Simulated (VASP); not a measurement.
Crystal: CO2.

```
O C
1.0
    -1.97473    1.97473    3.01406
     1.97473   -1.97473    3.01406
     1.97473    1.97473   -3.01406
O C
4 2
Direct
  0.87500 0.95980 0.58480
  0.37500 0.29020 0.41520
  0.04020 0.62500 0.91520
  0.70980 0.12500 0.08480
  0.00000 0.00000 0.00000
  0.75000 0.25000 0.50000
```

Base run:

* Program: VASP 6.6.1
* Functional: PBE
* Potentials or basis: VASP PAW PBE potentials, release 64 (O_h, C_h)
* Cutoff: 1340 eV
* k mesh: 9 × 9 × 9
* Occupations: gaussian, width 0.05 eV
* Spin: no spin polarisation

Its results: band gap on the k mesh 7.71 eV (least direct gap 8.15 eV); pressure -0.8 GPa; largest force 0.013 eV/Å.

Q: The run is repeated on the same cell with these changes: functional from PBE to BLYP; occupations from gaussian, width 0.05 eV to fermi-dirac, width 0.05 eV. What comes out?

A: Band gap on the k mesh 7.78 eV (least direct gap 8.20 eV); pressure 4.9 GPa; largest force 0.170 eV/Å.

Caveats: the cell stands under pressure (at least some runs); the PAW data sets were made with another functional, which shifts forces and pressure a little (at least some runs).

A k mesh can miss the band edges.

Wall times with 6 atoms in the input: PBE single point, 6.5 min on one MPI rank of Intel Xeon Platinum 8259CL (Skylake/Cascade Lake); BLYP single point, 7.5 min on one MPI rank of Intel Xeon Platinum 8375C (Ice Lake). Launch command: `mpirun -np 1 vasp_std > vasp.out`. This isn't a like-for-like benchmark. The hosts were shared with other jobs, which can slow a run.
